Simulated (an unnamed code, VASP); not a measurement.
## One calculation of I, two programs

The input INCAR:

```
SYSTEM = I
PREC = Accurate ; ENCUT = 600
EDIFF = 1E-6 ; ISMEAR = 0
SIGMA = 0.1 ; LREAL = .False.
LASPH = .True. ; NELM = 60
ALGO = Normal ; ISIF = 3
LWAVE = .False. ; LCHARG = .False.
GGA = PS ; IBRION = 2
NSW = 100 ; EDIFFG = -0.01
```

The input KPOINTS:

```
regular mesh
0
Gamma
  18 18 18
  0 0 0
```

POSCAR

```
I
1.0
    3.9345356848      0.0000000000      0.0000000000
   -1.9672678424      3.4074078551      0.0000000000
    0.0000000000      0.0000000000      2.9573698804
I
1
Direct
    0.0000000000      0.0000000000      0.0000000000
```

Input for the unnamed code:

```yaml
crystal:
  lattice:
    - [3.9345356848, 0.0, 0.0]
    - [-1.9672678424, 3.4074078551, 0.0]
    - [0.0, 0.0, 2.9573698804]
  atoms:
    - { symbol: I, position: [0.0, 0.0, 0.0] }
basis:
  ecutwfc: 420
kpoints:
  mp_grid: { grid: [18, 18, 18] }
hamiltonian:
  xc: pbesol
scf:
  occupations: { method: gaussian, width: 0.1 }
output:
  forces: true
  stress: true
  eigenvalues: true
relax:
  adjacent_minimum: "off"
  f_tol: 0.01
  max_steps: 80
  cell: { stress_tol: 0.05 }
```

Alike in both runs: task relaxation of cell and atoms; functional PBEsol; k mesh 18 × 18 × 18; occupations gaussian, width 0.1 eV; no spin polarisation.

|  | VASP | unnamed code |
| --- | --- | --- |
| version | VASP 6.6.1 | unnamed code |
| potentials or method | VASP PAW PBE potentials, release 64 (I) | scalar-relativistic, plane waves, PAW |
| plane-wave cutoff (eV) | 600 | 420 |
| valence electrons in the cell | 7 | 17 |

VASP gave:

```
gap on the k mesh at the Fermi level, each at its own relaxed structure (eV)  : none
relaxed volume (Å³/atom)                                                      : 41.96
relaxed length of the cell vector where the two differ most in proportion (Å) : 4.083
```

Which values does the unnamed code return?

gap on the k mesh at the Fermi level, each at its own relaxed structure (eV): none; relaxed volume (Å³/atom): 42.06; relaxed length of the cell vector where the two differ most in proportion (Å): 4.087.

VASP's potentials were made for PBE, not for PBEsol. A gap of «none» marks a metal or a gap that the smearing closes. VASP's potentials hold 7 valence electrons a cell and the unnamed code's 17, so a difference there can come from the potentials and not from the codes.

Neither program's run includes spin-orbit coupling.
